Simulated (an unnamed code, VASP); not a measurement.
SrCoN2: VASP beside the unnamed code

```
Sr Co N
1.0
     3.70814    0.00000    0.00000
     0.00000    3.70814    0.00000
     0.00000    0.00000    3.91717
Sr Co N
1 1 2
Direct
  0.50000 0.50000 0.50000
  0.00000 0.00000 0.00000
  0.50000 0.00000 0.00000
  0.00000 0.50000 0.00000
```

Alike in both runs: functional PBE; k mesh 6 × 6 × 4; occupations gaussian, width 0.1 eV; collinear spin.

The unnamed code relaxed the structure, and its values are those at the end. VASP's run is a single point on that final structure, the one shown.

|  | VASP | unnamed code |
| --- | --- | --- |
| version | VASP 6.6.1 | unnamed code |
| potentials or method | VASP PAW PBE potentials, release 64 (Sr_sv, Co, N) | scalar-relativistic, plane waves, PAW |
| plane-wave cutoff (eV) | 520 | 420 |
| valence electrons in the cell | 29 | 37 |

The unnamed code gave:

```
gap on the k mesh at the Fermi level (eV)                     : none
pressure (GPa)                                                : -0.2
net moment per atom (μB)                                      : 0.38
size of the moment on the site where the two differ most (μB) : 0.80
```

Q: Which values does VASP return?

A: gap on the k mesh at the Fermi level (eV): none; pressure (GPa): -0.6; net moment per atom (μB): 0.00; size of the moment on the site where the two differ most (μB): 0.00.

The net moments are unlike, so the other rows may belong to different states. Site moments also hang on the region over which each program counts them. A gap of «none» marks a metal or a gap that the smearing closes. VASP's potentials hold 29 valence electrons a cell and the unnamed code's 37, so a difference there can come from the potentials and not from the codes.

The k mesh is coarse, so the values compare programs but aren't converged.

How long it took:

|  | VASP | unnamed code |
| --- | --- | --- |
| wall time | not given | 16 s |
| run on | 1 core | 1 thread |
| processor | Intel Xeon 6975P-C (Granite Rapids) | Intel Xeon Platinum 8488C (Sapphire Rapids) |
| launch command | `mpirun -np 1 vasp_std > vasp.out` | `dft run input.yaml --threads 1 --pin off --max-ram 2048MiB --backend cpu --events-out ev --progress --plain --runs-dir out` |

Each time is that of a single run on a shared host, so it is rough. The unnamed code's time covers its whole relaxation, of 4 steps. The unnamed code was a development build.
